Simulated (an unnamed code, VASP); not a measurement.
## One calculation of La, two programs

POSCAR

```
La
1.0
    3.7871652420      0.0000000000      0.0000000000
   -1.8935826210      3.2797813079      0.0000000000
    0.0000000000      0.0000000000     12.0620946415
La
4
Direct
    1.0000000000      0.0000000000      0.0000000000
    1.0000000000      0.0000000000      0.5000000000
    0.3333333333      0.6666666667      0.7500000000
    0.6666666667      0.3333333333      0.2500000000
```

INCAR.step1

```
SYSTEM = La
  ALGO = Normal
  EDIFF = 1E-4
  ENCUT = 520
  GGA = PE
  ISMEAR = -1
  LASPH = .True.
  LCHARG = .False.
  LREAL = .False.
  LWAVE = .True.
  NBANDS = 30
  NELM = 80
  PREC = Accurate
  SIGMA = 0.6
```

INCAR.step2

```
SYSTEM = La
  ALGO = Normal
  EDIFF = 1E-6
  ENCUT = 520
  ISIF = 2
  ISMEAR = -1
  ISTART = 1
  LASPH = .True.
  LCHARG = .True.
  LELF = .True.
  LMIXTAU = .True.
  LREAL = .False.
  LVHAR = .True.
  LWAVE = .False.
  METAGGA = R2SCAN
  NBANDS = 30
  NELM = 80
  PREC = Accurate
  SIGMA = 0.6
```

The input KPOINTS:

```
k-points
0
Gamma
  10 10 3
  0 0 0
```

Input for the unnamed code:

```yaml
crystal:
  lattice:
    - [3.787165242, 0.0, 0.0]
    - [-1.893582621, 3.2797813079, 0.0]
    - [0.0, 0.0, 12.0620946415]
  atoms:
    - { symbol: La, position: [1.0, 0.0, 0.0] }
    - { symbol: La, position: [1.0, 0.0, 0.5] }
    - { symbol: La, position: [0.3333333333, 0.6666666667, 0.75] }
    - { symbol: La, position: [0.6666666667, 0.3333333333, 0.25] }
hamiltonian:
  xc: r2scan
  pseudopotentials:
    kind: paw
    paw:
      La: "pseudopotentials/La.paw"
basis:
  ecutwfc: 500
  fft_grid_basis: typed
kpoints:
  mp_grid: { grid: [10, 10, 3], shift: [0, 0, 0] }
magnetization:
  spin_polarized: false
scf:
  occupations: { method: fermi_dirac, width: 0.6 }
  lower_state_search: "off"
output:
  stress: true
```

Alike in both runs: task single point; functional r2SCAN; k mesh 10 × 10 × 3; occupations fermi-dirac, width 0.6 eV; no spin polarisation.

```csv
,VASP,unnamed code
version,VASP 6.6.1,unnamed code
potentials or method,"VASP PAW PBE potentials, release 64 (La)","plane waves (500 eV) with PAW, scalar-relativistic"
plane-wave cutoff (eV),520,500
valence electrons in the cell,44,44
```

```csv
,VASP,unnamed code,unnamed code less VASP
pressure (GPa),2.7,3.4,+0.77
"traceless stress, the component that is largest in VASP (GPa)",0.46,0.43,-0.033
```

VASP's potentials were made for PBE, not for r2SCAN.

Spin-orbit coupling is off throughout.

Time and hardware:

|  | unnamed code | VASP |
| --- | --- | --- |
| wall time | 10 s | not given |
| run on | 2 threads | 1 core |
| processor | Intel Xeon Platinum 8488C (Sapphire Rapids) | AMD EPYC 9R45 (Zen 5) |
| launch command | `dft run input.yaml --threads 2 --pin off --max-ram 5120MiB --backend cpu --events-out ev --progress --plain --runs-dir out` | `mpirun -np 1 vasp_std > vasp.out` |

Each time is that of a single run on a host shared with other jobs, which can slow it. A run may also have computed things that aren't shown. The unnamed code was a development build. These times show the scale of the cost.
